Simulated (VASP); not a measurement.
# MgS (Fm-3m) in VASP: elastic constants with r2SCAN

Aim: the elastic constants of MgS with r2SCAN.

Everything below comes from runs of VASP 6.6.1. Logs are shortened: lines on timing, memory, paths and dates and some standing lists are left out, and cuts for length are marked.

### Step 1. The cell of the first run

It takes space group Fm-3m (No. 225, cubic). Conventional cell: a = 5.162 Å, b = 5.162 Å, c = 5.162 Å, α = 90.00°, β = 90.00°, γ = 90.00°. Within 3.4 Å of Mg (site symmetry m-3m) lie 6 S at 2.58 Å. S (site symmetry m-3m) has 6 Mg at 2.58 Å within 3.4 Å.

### Step 2. Elastic constants, r2SCAN

INCAR

```
PREC     = Accurate       # precision mode
ENCUT    = 600            # plane-wave cutoff, eV
EDIFF    = 1E-8           # SCF threshold, eV
ISMEAR   = 0              # smearing method
SIGMA    = 0.01           # smearing width, eV
LREAL    = False          # projectors in reciprocal space
LASPH    = True           # aspherical terms in the spheres
NELM     = 60             # most SCF steps
ALGO     = Normal         # electronic algorithm
ISIF     = 3              # what is computed and relaxed
LWAVE    = False          # write WAVECAR
LCHARG   = False          # write CHGCAR
METAGGA  = R2SCAN         # meta-GGA
LMIXTAU  = True         
IBRION   = 6              # ionic algorithm
NFREE    = 2            
POTIM    = 0.015          # step
NSW      = 1              # ionic steps
```

KPOINTS

```
regular mesh
0
Gamma
  8 8 8
```

POSCAR

```
MgS
1.0
    0.0000000000      2.5808600574      2.5808600574
    2.5808600574      0.0000000000      2.5808600574
    2.5808600574      2.5808600574      0.0000000000
Mg S
1 1
Direct
    0.0000000000      0.0000000000      0.0000000000
    0.5000000000      0.5000000000      0.5000000000
```

Potentials or basis: VASP PAW PBE potentials, release 64 (Mg, S).

Run with:

```sh
cat potpaw_PBE.64/Mg/POTCAR potpaw_PBE.64/S/POTCAR > POTCAR
mpirun -np 1 vasp_std > vasp.out
```

OUTCAR:

```text
PREC = Accurate
   ENCUT = 600
   EDIFF = 1E-8
   ISMEAR = 0
   LREAL = False
   LASPH = True
   NELM = 60
   ISIF = 3
   METAGGA = R2SCAN
   IBRION = 6
   NFREE = 2
   POTIM = 0.015
   NSW = 1

 ion  position               nearest neighbor table
   1  0.000  0.000  0.000-   2 2.58   2 2.58   2 2.58   2 2.58   2 2.58   2 2.58
   2  0.500  0.500  0.500-   1 2.58   1 2.58   1 2.58   1 2.58   1 2.58   1 2.58

  LATTYP: Found a face centered cubic cell.
 ALAT       =     5.1617201148

  Lattice vectors:

 A1 = (   0.0000000000,   2.5808600574,   2.5808600574)
 A2 = (   2.5808600574,   0.0000000000,   2.5808600574)
 A3 = (   2.5808600574,   2.5808600574,   0.0000000000)

Analysis of symmetry for initial positions (statically):
=====================================================================
 Subroutine PRICEL returns:
 Original cell was already a primitive cell.

 Routine SETGRP: Setting up the symmetry group for a
 face centered cubic supercell.

 Subroutine GETGRP returns: Found 48 space group operations
 (whereof 48 operations were pure point group operations)
 out of a pool of 48 trial point group operations.

The static configuration has the point symmetry O_h .

Analysis of symmetry for dynamics (positions and initial velocities):
=====================================================================
 Subroutine PRICEL returns:
 Original cell was already a primitive cell.

 Routine SETGRP: Setting up the symmetry group for a
 face centered cubic supercell.

 Subroutine GETGRP returns: Found 48 space group operations
 (whereof 48 operations were pure point group operations)
 out of a pool of 48 trial point group operations.

The dynamic configuration has the point symmetry O_h .

 Subroutine INISYM returns: Found 48 space group operations
 (whereof 48 operations are pure point group operations),
 and found     1 'primitive' translations

----------------------------------------------------------------------------------------

                                     Primitive cell

  volume of cell :      34.3814

  direct lattice vectors                    reciprocal lattice vectors
     0.000000000  2.580860057  2.580860057    -0.193733867  0.193733867  0.193733867
     2.580860057  0.000000000  2.580860057     0.193733867 -0.193733867  0.193733867
     2.580860057  2.580860057  0.000000000     0.193733867  0.193733867 -0.193733867

  length of vectors
     3.649887296  3.649887296  3.649887296     0.335556901  0.335556901  0.335556901

  position of ions in fractional coordinates (direct lattice)
     0.000000000  0.000000000  0.000000000
     0.500000000  0.500000000  0.500000000

  ion indices of the primitive-cell ions
   primitive index   ion index
                 1           1
                 2           2

----------------------------------------------------------------------------------------

 KPOINTS: regular mesh

Automatic generation of k-mesh.
 Grid dimensions read from file:
 generate k-points for:    8    8    8

 Generating k-lattice:

  Cartesian coordinates                     Fractional coordinates (reciprocal lattice)
    -0.024216733  0.024216733  0.024216733     0.125000000  0.000000000  0.000000000
     0.024216733 -0.024216733  0.024216733     0.000000000  0.125000000  0.000000000
     0.024216733  0.024216733 -0.024216733     0.000000000  0.000000000  0.125000000

  Length of vectors
[... 108 lines left out ...]

  FORCE on cell =-STRESS in cart. coord.  units (eV):
  Direction    XX          YY          ZZ          XY          YZ          ZX
  --------------------------------------------------------------------------------------
  -------------------------------------------------------------------------------------
  Total        0.3321387      0.3321387      0.3321387     -0.0000000      0.0000000      0.0000000
  in kB       15.4777083     15.4777083     15.4777083     -0.0000000      0.0000000      0.0000000
  external PRESSURE =      15.4777083 kB  Pullay stress =       0.0000000 kB
[... 89 lines left out ...]
  FREE ENERGIE OF THE ION-ELECTRON SYSTEM (eV)
  ---------------------------------------------------
  free  energy   TOTEN  =       -15.4989458474 eV

  energy  without entropy=      -15.4989458474  energy(sigma->0) =      -15.49894585

[... ionic steps 4 to 14 ...]

--------------------------------------- Ionic step       15  -------------------------------------------

 number of electron       8.0000000 magnetization

------------------------ aborting loop because EDIFF is reached ----------------------------------------
[... 67 lines left out ...]
--------------------------------------- Ionic step       17  -------------------------------------------

 number of electron       8.0000000 magnetization

 Free energy of the ion-electron system (eV)
  ---------------------------------------------------
  ext. energy  EPLUGINS =         0.00000000
  ---------------------------------------------------
  free energy    TOTEN  =       -15.50782516 eV

  energy without entropy =      -15.50782516  energy(sigma->0) =      -15.50782516

 E-fermi :   3.7515     XC(G=0): -10.1973

 val. band max:        3.7094373821   @ k =   0.0000   0.0000   0.0000
 cond. band min:       7.1946043018   @ k =   0.5000   0.5000   0.0000
 fundamental gap:      3.4851669197
 Fermi energy:         3.7515142075

 k-point     1 :       0.0000    0.0000    0.0000
  band No.  band energies     occupation
      1      -9.6167      2.00000
      2       3.7091      2.00000
      3       3.7094      2.00000
      4       3.7094      2.00000
      5       8.5300      0.00000
      6      12.2224      0.00000
      7      12.2224      0.00000
      8      12.2228      0.00000
[... 243 lines left out ...]
 k-point    24 :      -0.3750    0.2500    0.1250
  band No.  band energies     occupation
      1      -8.0089      2.00000
      2      -0.7583      2.00000
      3       1.4705      2.00000
      4       2.4901      2.00000
      5       9.9859      0.00000
      6      10.5355      0.00000
      7      12.8863      0.00000
      8      14.0542      0.00000

 [... further k-points ...]

------------------------ aborting loop because EDIFF is reached ----------------------------------------

  FORCE on cell =-STRESS in cart. coord.  units (eV):
  Direction    XX          YY          ZZ          XY          YZ          ZX
  --------------------------------------------------------------------------------------
  -------------------------------------------------------------------------------------
  Total        0.3384316      0.3317346      0.3317346      0.0000000     -0.0000000      0.0000000
  in kB       15.7709597     15.4588795     15.4588795      0.0000000     -0.0000000      0.0000000
  external PRESSURE =      15.5629063 kB  Pullay stress =       0.0000000 kB
[... 17 lines left out ...]
  FREE ENERGIE OF THE ION-ELECTRON SYSTEM (eV)
  ---------------------------------------------------
  free  energy   TOTEN  =       -15.5078251646 eV

  energy  without entropy=      -15.5078251646  energy(sigma->0) =      -15.50782516

 INTERNAL STRAIN TENSORS FROM STRAINED CELLS
 ============================================

 INTERNAL STRAIN TENSOR FOR ION    1 for displacements in x,y,z  (eV/Angst):
          X           Y           Z          XY          YZ          ZX
  --------------------------------------------------------------------------------
  x     0.00000    -0.00000    -0.00000     0.00000     0.00000     0.00000
  y     0.00000    -0.00000     0.00000     0.00000    -0.00000     0.00000
  z    -0.00000     0.00000     0.00000     0.00000    -0.00000     0.00000

 INTERNAL STRAIN TENSORS FROM DISPLACED ATOMS
 ============================================

 INTERNAL STRAIN TENSOR FOR ION    1 for displacements in x,y,z  (eV/Angst):
          X           Y           Z          XY          YZ          ZX
  --------------------------------------------------------------------------------
  x     0.00000     0.00000     0.00000     0.00000     0.00000     0.00000
  y     0.00000     0.00000     0.00000     0.00000     0.00000     0.00000
  z     0.00000     0.00000     0.00000     0.00000     0.00000     0.00000

 INTERNAL STRAIN TENSOR FOR ION    2 for displacements in x,y,z  (eV/Angst):
          X           Y           Z          XY          YZ          ZX
  --------------------------------------------------------------------------------
  x     0.00000     0.00000     0.00000     0.00000     0.00000     0.00000
  y     0.00000     0.00000     0.00000     0.00000     0.00000     0.00000
  z     0.00000     0.00000     0.00000     0.00000     0.00000     0.00000

 Eigenvectors and eigenvalues of the dynamical matrix
 ----------------------------------------------------

   1 f  =    7.553388 THz    47.459337 2PiTHz  251.953907 cm-1    31.238289 meV
             X         Y         Z           dx          dy          dz
      0.000000  0.000000  0.000000     0.000000    0.753991    0.000000
      2.580860  2.580860  2.580860     0.000000   -0.656885    0.000000
[... 21 lines left out ...]
   6 f/i=    0.002564 THz     0.016113 2PiTHz    0.085539 cm-1     0.010605 meV
             X         Y         Z           dx          dy          dz
      0.000000  0.000000  0.000000     0.000000    0.000000   -0.656885
      2.580860  2.580860  2.580860     0.000000    0.000000   -0.753991

--------------------------------------------------------------------------------------------------------

 ELASTIC MODULI CONTR FROM IONIC RELAXATION (kBar)
 Direction    XX          YY          ZZ          XY          YZ          ZX
 --------------------------------------------------------------------------------
 XX           0.0000      0.0000      0.0000      0.0000      0.0000      0.0000
 YY           0.0000      0.0000      0.0000      0.0000      0.0000      0.0000
 ZZ           0.0000      0.0000      0.0000      0.0000      0.0000      0.0000
 XY           0.0000      0.0000      0.0000      0.0000      0.0000      0.0000
 YZ           0.0000      0.0000      0.0000      0.0000      0.0000      0.0000
 ZX           0.0000      0.0000      0.0000      0.0000      0.0000      0.0000
 --------------------------------------------------------------------------------

 TOTAL ELASTIC MODULI (kBar)
 Direction    XX          YY          ZZ          XY          YZ          ZX
 --------------------------------------------------------------------------------
 XX        1664.4756    454.8933    454.8933      0.0000      0.0000     -0.0000
 YY         454.8933   1664.4756    454.8933     -0.0000      0.0000      0.0000
 ZZ         454.8933    454.8933   1664.4756     -0.0000     -0.0000     -0.0000
 XY           0.0000     -0.0000     -0.0000    620.9447      0.0000      0.0000
 YZ           0.0000      0.0000     -0.0000      0.0000    620.9447     -0.0000
 ZX          -0.0000      0.0000     -0.0000      0.0000     -0.0000    620.9447
 --------------------------------------------------------------------------------
```

Run time: 33 min. Hardware: 1 thread of Intel Xeon Platinum 8488C (Sapphire Rapids), shared host; peak memory 0.25 GiB.

What came out:

- Elastic constants C11, C12, C44: 168, 47, 62 GPa
- Voigt bulk modulus: 87 GPa
- Highest phonon frequency at Γ, LO-TO splitting left out: 252 cm⁻¹

Phonon frequencies in cm⁻¹ (negative: imaginary):
```
              q point        frequencies
(0.000, 0.000, 0.000)  0 0 0 252 252 252
```

Elastic tensor in Voigt notation (GPa, in the Cartesian axes of the cell as first typed):
```
168  47  47   0   0   0
 47 168  47   0   0   0
 47  47 168   0   0   0
  0   0   0  62   0   0
  0   0   0   0  62   0
  0   0   0   0   0  62
```

Clamped-ion elastic tensor (GPa):
```
168  47  47   0   0   0
 47 168  47   0   0   0
 47  47 168   0   0   0
  0   0   0  62   0   0
  0   0   0   0  62   0
  0   0   0   0   0  62
```

Note on the elastic constants: the cell is under a pressure of 1.5 GPa, the mean of the first three numbers on OUTCAR's first "in kB" line. By the convention of its IBRION = 6 tables, VASP leaves the pressure out of the nine constants of the upper-left block (C11, C12, …, C33). The slopes of stress against strain, which give the moduli and decide stability, include it. So 1.5 GPa was added to those nine, and the others, such as C44, are unchanged. That makes C11 168 GPa in place of 166, and the Voigt bulk modulus 87 GPa in place of 86. The table in the OUTCAR excerpt is as VASP printed it.

Caveat: the cell is under stress, which shifts elastic constants; the PAW data sets were made with another functional, which shifts forces and pressure a little.
